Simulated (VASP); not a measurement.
## ZnS: single point with PBE

ZnS:

```
Zn S
1.0
     0.00000    2.72182    2.72182
     2.72182    0.00000    2.72182
     2.72182    2.72182    0.00000
Zn S
1 1
Direct
  0.00000 0.00000 0.00000
  0.25000 0.25000 0.25000
```

```yaml
Program: VASP 6.6.1
Task: single point
Functional: PBE
Potentials_or_basis: VASP PAW PBE potentials, release 64 (Zn, S)
Cutoff: 500 eV
k_mesh: 10 × 10 × 10
Occupations: gaussian, width 0.02 eV
Spin: no spin polarisation
```

```json
{"Pressure": "0.1 GPa", "Band gap on the k mesh": "2.02 eV"}
```

Levels at points of the mesh, in eV from the valence-band top:
```tsv
k point	band 5	band 6	band 7	band 8	band 9	band 10	band 11	band 12	band 13	band 14
(0.00, 0.00, 0.00)	-5.78	-5.78	0.00	0.00	0.00	2.02	6.41	6.41	6.41	11.74
(0.50, 0.00, 0.00)	-5.75	-5.59	-5.15	-0.83	-0.83	3.27	6.94	6.94	8.79	12.07
(0.50, 0.50, 0.00)	-5.71	-5.57	-4.47	-2.14	-2.14	3.46	4.07	10.83	11.82	11.82
```

Wall time 26 s on 1 thread of Intel Xeon 8481C, with other jobs on the host, peak memory 0.17 GiB.
